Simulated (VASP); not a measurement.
# NdHf (P4/nmm) in VASP: notebook, part 2 of 2

VASP 6.6.1. Earlier steps stand in the parts before.

## 4. Relaxation of shape and atoms at fixed volume, PBE (27.25 Å³/atom)

This run uses another cell than the first one, of 27.25 Å³/atom.

INCAR reads:

```
ALGO = Normal
EDIFF = 1E-7
EDIFFG = -0.01
ENCUT = 500
GGA = PE
GGA_COMPAT = F
IBRION = 2
ISIF = 4
ISMEAR = 0
LASPH = T
LCHARG = F
LMAXMIX = 6
LREAL = F
LWAVE = F
NELM = 200
NELMIN = 4
NSW = 50
PREC = Accurate
SIGMA = 0.1
```

KPOINTS reads:

```
k-points
0
Gamma
  10 10 4
```

POSCAR reads:

```
NdHf
1.0
    3.2780058864      0.0000000000      0.0000000000
    0.0000000000      3.2780058864      0.0000000000
    0.0000000000      0.0000000000     10.1425135278
Nd Hf
2 2
Direct
    0.0000000000      0.5000000000      0.1502921724
    0.5000000000      0.0000000000      0.8497078276
    0.0000000000      0.5000000000      0.5996180370
    0.5000000000      0.0000000000      0.4003819630
```

Started as:

```sh
$ cat potpaw_PBE.64/Nd_3/POTCAR potpaw_PBE.64/Hf_pv/POTCAR > POTCAR
$ mpirun -np 1 vasp_std > vasp.out
```

It took 5.8 min on 1 thread of Intel Xeon Platinum 8559C (Emerald Rapids), shared host; peak memory 0.3 GiB.

Results (log left out):

| Property | Result |
| --- | --- |
| Free energy | -28.6837 eV |
| Energy gained by relaxing | 0.6 meV/atom |
| Ionic steps | 6 |
| Pressure after relaxing | 1.9 GPa |
| Largest force after relaxing | 0.005 eV/Å |
| Band gap on the k mesh | zero (bands 21 and 22 overlap by 1.55 eV) |

Forces on the atoms (eV/Å):
```
Nd   0.000  0.000  0.001
Nd   0.000  0.000 -0.001
Hf   0.000  0.000  0.005
Hf   0.000  0.000 -0.005
```

The path:
| step | energy change (eV) | largest force (eV/Å) | pressure (GPa) | volume (Å³) |
| --- | --- | --- | --- | --- |
| 1 | 0.0000 | 0.0969 | 2.11 | 108.98 |
| 2 | -0.0009 | 0.0767 | 2.06 | 108.98 |
| 3 | -0.0020 | 0.0253 | 1.93 | 108.98 |
| 4 | -0.0023 | 0.0043 | 1.91 | 108.98 |
| 5 | -0.0024 | 0.0126 | 1.91 | 108.98 |
| 6 | -0.0024 | 0.0054 | 1.89 | 108.98 |

Final structure:
```
Nd Hf
1.0
     3.28006    0.00000    0.00000
     0.00000    3.28006    0.00000
     0.00000    0.00000   10.12983
Nd Hf
2 2
Direct
  0.00000 0.50000 0.14795
  0.50000 0.00000 0.85205
  0.00000 0.50000 0.60014
  0.50000 0.00000 0.39986
```

Levels at points of the mesh, in eV from the Fermi level:
| k point | band 18 | band 19 | band 20 | band 21 | band 22 | band 23 | band 24 | band 25 |
| --- | --- | --- | --- | --- | --- | --- | --- | --- |
| (0.00, 0.00, 0.00) | -2.39 | -1.87 | -0.62 | -0.59 | 0.84 | 1.03 | 1.13 | 1.55 |
| (0.50, 0.00, 0.00) | -1.39 | -0.48 | -0.48 | 0.22 | 0.22 | 1.18 | 1.18 | 1.22 |
| (0.50, 0.50, 0.00) | -1.73 | -1.67 | -1.67 | -0.09 | -0.09 | -0.06 | -0.06 | 2.52 |
| (0.00, 0.00, 0.50) | -2.16 | -1.81 | -1.08 | -0.01 | 0.92 | 1.00 | 1.63 | 1.63 |
| (0.50, 0.00, 0.50) | -1.70 | 0.07 | 0.07 | 0.27 | 0.27 | 0.97 | 0.97 | 1.26 |
| (0.50, 0.50, 0.50) | -2.07 | -1.40 | -1.40 | -1.18 | -1.18 | 1.19 | 1.19 | 2.61 |

Caveat: spin-orbit coupling is left out, which moves the levels of the heavy elements; the 4f electrons are frozen in the core, so they carry no moment and show no levels. Spin polarisation is off, so any magnetic state and its effect on volume and gap are missing.

## 5. Relaxation of cell and atoms, PBE

This run uses another cell than the first one, of 27.71 Å³/atom.

INCAR reads:

```
PREC = Accurate
ENCUT = 500
EDIFF = 1E-7
ISMEAR = 0
SIGMA = 0.1
LREAL = F
LASPH = T
NELM = 200
ALGO = Normal
ISIF = 3
LWAVE = F
LCHARG = F
GGA = PE
IBRION = 2
NSW = 100
EDIFFG = -0.01
GGA_COMPAT = F
NELMIN = 4
LMAXMIX = 6
```

KPOINTS reads:

```
regular mesh
0
Gamma
  10 10 4
```

POSCAR reads:

```
NdHf
1.0
    3.3328494331      0.0000000000      0.0000000000
    0.0000000000      3.3328494331      0.0000000000
    0.0000000000      0.0000000000      9.9782293469
Nd Hf
2 2
Direct
    0.0000000000      0.5000000000      0.1467584162
    0.5000000000      0.0000000000      0.8532415838
    0.0000000000      0.5000000000      0.6008692092
    0.5000000000      0.0000000000      0.3991307908
```

Potentials or basis: VASP PAW PBE potentials, release 64 (Nd_3, Hf_pv), 4f in core.

Started as:

```sh
$ cat potpaw_PBE.64/Nd_3/POTCAR potpaw_PBE.64/Hf_pv/POTCAR > POTCAR
$ mpirun -np 1 vasp_std > vasp.out
```

OUTCAR:

```text
PREC = Accurate
   ENCUT = 500
   EDIFF = 1E-7
   ISMEAR = 0
   LREAL = F
   LASPH = T
   NELM = 200
   ISIF = 3
   GGA = PE
   IBRION = 2
   NSW = 100
   EDIFFG = -0.01
   NELMIN = 4

 ion  position               nearest neighbor table
   1  0.000  0.500  0.147-   4 3.45   4 3.45   4 3.45   4 3.45   2 3.76   2 3.76   2 3.76   2 3.76

   2  0.500  0.000  0.853-   3 3.45   3 3.45   3 3.45   3 3.45   1 3.76   1 3.76   1 3.76   1 3.76

   3  0.000  0.500  0.601-   4 3.10   4 3.10   4 3.10   4 3.10   2 3.45   2 3.45   2 3.45   2 3.45

   4  0.500  0.000  0.399-   3 3.10   3 3.10   3 3.10   3 3.10   1 3.45   1 3.45   1 3.45   1 3.45

  LATTYP: Found a simple tetragonal cell.
 ALAT       =     3.3328494331
 C/A-ratio  =     2.9939034292

  Lattice vectors:

 A1 = (   3.3328494331,   0.0000000000,   0.0000000000)
 A2 = (   0.0000000000,   3.3328494331,   0.0000000000)
 A3 = (   0.0000000000,   0.0000000000,   9.9782293469)

Analysis of symmetry for initial positions (statically):
=====================================================================
 Subroutine PRICEL returns:
 Original cell was already a primitive cell.

[... 185 lines left out ...]
  in kB        2.0256793      2.0256793     12.7315148      0.0000000     -0.0000000      0.0000000
  external PRESSURE =       5.5942911 kB  Pullay stress =       0.0000000 kB
[... 95 lines left out ...]
  FREE ENERGIE OF THE ION-ELECTRON SYSTEM (eV)
  ---------------------------------------------------
  free  energy   TOTEN  =       -28.6953875171 eV

  energy  without entropy=      -28.6627936074  energy(sigma->0) =      -28.67909056

[... ionic steps 4 to 9 ...]

--------------------------------------- Ionic step       10  -------------------------------------------

 number of electron      42.0000000 magnetization

------------------------ aborting loop because EDIFF is reached ----------------------------------------
[... 71 lines left out ...]
--------------------------------------- Ionic step       12  -------------------------------------------

 number of electron      42.0000001 magnetization

 Free energy of the ion-electron system (eV)
  ---------------------------------------------------
  ext. energy  EPLUGINS =         0.00000000
  ---------------------------------------------------
  free energy    TOTEN  =       -28.70588299 eV

  energy without entropy =      -28.67286105  energy(sigma->0) =      -28.68937202

 E-fermi :   3.9908     XC(G=0): -10.4104

 val. band max:        3.9878519984   @ k =   0.3000   0.0000   0.0000
 cond. band min:       4.0037641808   @ k =   0.5000   0.0000   0.5000
 fundamental gap:      0.0159121824
 Fermi energy:         3.9907532417

 k-point     1 :       0.0000    0.0000    0.0000
  band No.  band energies     occupation
      1     -33.7268      2.00000
      2     -33.6848      2.00000
      3     -26.8661      2.00000
      4     -26.6491      2.00000
      5     -26.6491      2.00000
      6     -26.4963      2.00000
[... 661 lines left out ...]
     24       4.9211      0.00000
     25       5.1772      0.00000

 [... further k-points ...]
[... 5 lines left out ...]
  --------------------------------------------------------------------------------------
  -------------------------------------------------------------------------------------
  Total       -0.0063511     -0.0063511      0.0124794      0.0000000      0.0000000      0.0000000
  in kB       -0.0902288     -0.0902288      0.1772926      0.0000000      0.0000000      0.0000000
  external PRESSURE =      -0.0010550 kB  Pullay stress =       0.0000000 kB
[... 19 lines left out ...]
  FREE ENERGIE OF THE ION-ELECTRON SYSTEM (eV)
  ---------------------------------------------------
  free  energy   TOTEN  =       -28.7058829872 eV

  energy  without entropy=      -28.6728610530  energy(sigma->0) =      -28.68937202

 reached required accuracy - stopping structural energy minimisation
```

OSZICAR:

```text
N       E                     dE             d eps       ncg     rms          rms(c)
DAV:   1     0.272384894169E+03    0.27238E+03   -0.21721E+04  3150   0.154E+03
DAV:   2    -0.126572460701E+02   -0.28504E+03   -0.28257E+03  3671   0.387E+02
DAV:   3    -0.296316088510E+02   -0.16974E+02   -0.16702E+02  5438   0.634E+01
[... 127 lines left out ...]
DAV:   4    -0.287058832610E+02    0.11454E-04   -0.48643E-05  4152   0.308E-02    0.255E-02
DAV:   5    -0.287058817830E+02    0.14780E-05   -0.24056E-05  4689   0.173E-02    0.142E-02
DAV:   6    -0.287058824607E+02   -0.67771E-06   -0.18892E-06  4032   0.602E-03    0.725E-03
DAV:   7    -0.287058830246E+02   -0.56390E-06   -0.42903E-07  2806   0.390E-03    0.302E-03
DAV:   8    -0.287058829872E+02    0.37448E-07   -0.10927E-07  1798   0.144E-03
  12 F= -.28705883E+02 E0= -.28689372E+02  d E =-.173004E-03
```

CONTCAR:

```text
NdHf
   1.00000000000000
     3.3083173442936951    0.0000000000000000   -0.0000000000000000
    -0.0000000000000000    3.3083173442936951   -0.0000000000000000
     0.0000000000000000   -0.0000000000000000   10.3038365219891759
  Nd              Hf
     2     2
Direct
     1.0000000000000000    0.5000000000000000    0.1501667100129650
     0.5000000000000000    0.0000000000000000    0.8498332899870350
     0.0000000000000000    0.5000000000000000    0.5985257816945151
     0.5000000000000000    0.0000000000000000    0.4014742183054850

  0.00000000E+00  0.00000000E+00  0.00000000E+00
  0.00000000E+00  0.00000000E+00  0.00000000E+00
  0.00000000E+00  0.00000000E+00  0.00000000E+00
  0.00000000E+00  0.00000000E+00  0.00000000E+00
```

Run time: 10 min. Hardware: 1 thread of Intel Xeon Platinum 8559C (Emerald Rapids), shared host; peak memory 0.32 GiB.

What came out:

* Free energy: -28.7059 eV
* Relaxed volume: 28.19 Å³/atom
* Relaxed cell: a = 3.308 Å, b = 3.308 Å, c = 10.304 Å, α = 90.00°, β = 90.00°, γ = 90.00°
* Space group after relaxing (to 0.1 Å): P4/nmm (No. 129)
* Energy gained by relaxing: 4.1 meV/atom
* Ionic steps: 12
* Pressure after relaxing: 0.0 GPa
* Largest force after relaxing: 0.008 eV/Å
* Band gap on the k mesh: zero (bands 21 and 22 overlap by 1.41 eV)

Forces in eV/Å, atoms in the order of the input:
```
Nd   0.000  0.000  0.000
Nd   0.000  0.000  0.000
Hf   0.000  0.000 -0.008
Hf   0.000  0.000  0.008
```

Step by step:
| step | energy change (eV) | largest force (eV/Å) | pressure (GPa) | volume (Å³) |
| --- | --- | --- | --- | --- |
| 1 | 0.0000 | 0.0467 | 0.56 | 110.84 |
| 2 | -0.0059 | 0.1008 | -0.26 | 112.39 |
| 3 | -0.0061 | 0.1123 | -0.42 | 112.71 |
| 4 | -0.0113 | 0.0859 | -0.28 | 112.65 |
| 5 | -0.0150 | 0.0708 | -0.03 | 112.53 |
| 6 | -0.0150 | 0.0713 | -0.02 | 112.53 |
| 7 | -0.0157 | 0.0523 | 0.07 | 112.46 |
| 8 | -0.0161 | 0.0287 | 0.18 | 112.38 |
| 9 | -0.0164 | 0.0190 | -0.02 | 112.79 |
| 10 | -0.0164 | 0.0180 | -0.04 | 112.83 |
| 11 | -0.0165 | 0.0119 | -0.03 | 112.81 |
| 12 | -0.0166 | 0.0079 | 0.00 | 112.78 |

Final structure:
```cif
data_structure
_symmetry_space_group_name_H-M 'P 1'
_symmetry_Int_Tables_number 1
_cell_length_a 3.3083
_cell_length_b 3.3083
_cell_length_c 10.3038
_cell_angle_alpha 90.000
_cell_angle_beta 90.000
_cell_angle_gamma 90.000
_cell_volume 112.78
loop_
_atom_site_label
_atom_site_type_symbol
_atom_site_fract_x
_atom_site_fract_y
_atom_site_fract_z
_atom_site_occupancy
Nd1 Nd 0.00000 0.50000 0.15017 1
Nd2 Nd 0.50000 0.00000 0.84983 1
Hf1 Hf 0.00000 0.50000 0.59853 1
Hf2 Hf 0.50000 0.00000 0.40147 1
```

Levels at points of the mesh, in eV from the Fermi level:
| k point | band 17 | band 18 | band 19 | band 20 | band 21 | band 22 | band 23 | band 24 | band 25 |
| --- | --- | --- | --- | --- | --- | --- | --- | --- | --- |
| (0.00, 0.00, 0.00) | -2.87 | -2.33 | -1.79 | -0.56 | -0.55 | 0.71 | 1.00 | 1.13 | 1.54 |
| (0.50, 0.00, 0.00) | -1.38 | -1.38 | -0.49 | -0.49 | 0.24 | 0.24 | 1.19 | 1.21 | 1.21 |
| (0.50, 0.50, 0.00) | -1.62 | -1.62 | -1.61 | -1.61 | -0.06 | -0.06 | -0.06 | -0.06 | 2.48 |
| (0.00, 0.00, 0.50) | -2.56 | -2.13 | -1.75 | -0.98 | -0.03 | 0.79 | 0.95 | 1.61 | 1.61 |
| (0.50, 0.00, 0.50) | -1.64 | -1.64 | 0.01 | 0.01 | 0.27 | 0.27 | 0.97 | 0.97 | 1.24 |
| (0.50, 0.50, 0.50) | -1.96 | -1.96 | -1.34 | -1.34 | -1.06 | -1.06 | 1.11 | 1.11 | 2.53 |

Caveat: spin-orbit coupling is left out, which moves the levels of the heavy elements; the 4f electrons are frozen in the core, so they carry no moment and show no levels.

## 6. The runs side by side

```tsv
task	cell	gap on the mesh (eV)	pressure (GPa)	largest force (eV/Å)
relaxation of shape and atoms at fixed volume	relaxed from a = 3.231, b = 3.231, c = 9.791 Å, 4 atoms, atomic positions A	none	5.9	-
relaxation of shape and atoms at fixed volume	relaxed from a = 3.251, b = 3.251, c = 9.992 Å, 4 atoms, atomic positions B	none	3.8	-
relaxation of shape and atoms at fixed volume	relaxed from a = 3.278, b = 3.278, c = 10.143 Å, 4 atoms, atomic positions C	none	1.9	0.01
relaxation of cell and atoms	relaxed from a = 3.333, b = 3.333, c = 9.978 Å, 4 atoms, atomic positions D	none	0.0	0.01
```

Alike in all rows: level PBE; potentials or basis VASP PAW PBE potentials, release 64 (Nd_3, Hf_pv), 4f in core; no spin polarisation; k mesh 10 × 10 × 4; cutoff (eV) 500; smearing gaussian 0.1 eV.

Caveats: spin-orbit coupling is left out, which moves the levels of the heavy elements; the 4f electrons are frozen in the core, so they carry no moment and show no levels.

Total energies depend on the potentials used, so only differences within one code and one set of settings carry meaning.
